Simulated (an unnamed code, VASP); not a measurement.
## PbO: VASP beside the unnamed code

The input POSCAR:

```
PbO
1.0
    3.9900000000      0.0000000000      0.0000000000
    0.0000000000      3.9900000000      0.0000000000
    0.0000000000      0.0000000000      5.0100000000
Pb O
2 2
Direct
    0.5000000000      0.0000000000      0.7600000000
    0.0000000000      0.5000000000      0.2400000000
    0.5000000000      0.5000000000      0.0000000000
    0.0000000000      0.0000000000      0.0000000000
```

The input INCAR.step1:

```
SYSTEM = PbO
  PREC = Accurate
  ENCUT = 580
  EDIFF = 1E-5
  ISMEAR = -1
  SIGMA = 0.05
  LREAL = .False.
  LASPH = .True.
  NELM = 120
  ALGO = Normal
  ISIF = 2
  LWAVE = .True.
  LCHARG = .False.
  NBANDS = 28
  GGA = PE
  GGA_COMPAT = .False.
```

File INCAR.step2:

```
SYSTEM = PbO
  PREC = Accurate
  ENCUT = 580
  EDIFF = 1E-6
  ISMEAR = -1
  SIGMA = 0.05
  LREAL = .False.
  LASPH = .True.
  NELM = 120
  ALGO = Normal
  ISIF = 2
  LWAVE = .False.
  LCHARG = .False.
  METAGGA = R2SCAN
  LHFCALC = .True.
  AEXX = 0.25
  LMIXTAU = .True.
  PRECFOCK = Normal
  NBANDS = 28
  ISTART = 1
  GGA_COMPAT = .False.
```

Contents of KPOINTS:

```
Automatic mesh
0
Gamma
  4 4 3
  0 0 0
```

input.yaml

```yaml
crystal:
  lattice:
    - [3.99, 0.0, 0.0]
    - [0.0, 3.99, 0.0]
    - [0.0, 0.0, 5.01]
  atoms:
    - { symbol: Pb, position: [0.5, 0.0, 0.76] }
    - { symbol: Pb, position: [0.0, 0.5, 0.24] }
    - { symbol: O, position: [0.5, 0.5, 0.0] }
    - { symbol: O, position: [0.0, 0.0, 0.0] }
hamiltonian:
  xc: { exchange: r2scan, correlation: r2scan, exx: { coeff: 0.25 } }
  pseudopotentials: { kind: paw }
kpoints:
  mp_grid: { grid: [4, 4, 3] }
scf:
  occupations: { method: fermi_dirac, width: 0.05 }
output:
  forces: true
  stress: true
  eigenvalues: true
```

Alike in both runs: task single point; functional r2SCAN-based global hybrid with a share of 0.25 of exact exchange; k mesh 4 × 4 × 3; occupations fermi-dirac, width 0.05 eV; no spin polarisation.

|  | VASP | unnamed code |
| --- | --- | --- |
| version | VASP 6.6.1 | unnamed code |
| potentials or method | VASP PAW PBE potentials, release 64 (Pb_d, O) | unnamed-code PAW |
| plane-wave cutoff (eV) | 580 | 500 |
| valence electrons in the cell | 40 | 40 |

|  | VASP | unnamed code | unnamed code less VASP |
| --- | --- | --- | --- |
| gap on the k mesh at the Fermi level (eV) | 2.75 | 2.71 | -0.033 |
| least direct gap on the mesh (eV) | 4.24 | 4.22 | -0.020 |
| pressure (GPa) | -2.4 | -2.7 | -0.29 |
| traceless stress, the component that is largest in VASP (GPa) | 0.12 | 0.19 | +0.071 |
| rms of the force components (eV/Å) | 0.305 | 0.349 | +0.0435 |

VASP's potentials were made for PBE, not for r2SCAN-based global hybrid. Atom by atom the forces differ by 0.044 eV/Å (rms over components). With one functional, cell and mesh, what is left measures potentials, basis and numerics.

Spin-orbit coupling is off throughout. Noted on the unnamed code's run: odd divisions of the mesh miss points on the zone boundary, where band edges often lie, so the gap on the mesh can be too wide.

Time and hardware:

- unnamed code: 53 s of wall time on 2 threads of an AMD EPYC 7R43 (Zen 3), started by `dft run input.yaml --threads 2 --pin off --max-ram 5632MiB --backend cpu --events-out ev --progress --plain --runs-dir out`.

Each time is that of a single run on a host shared with other jobs, which can slow it. A time includes anything else that the run computed. The unnamed code was a development build.
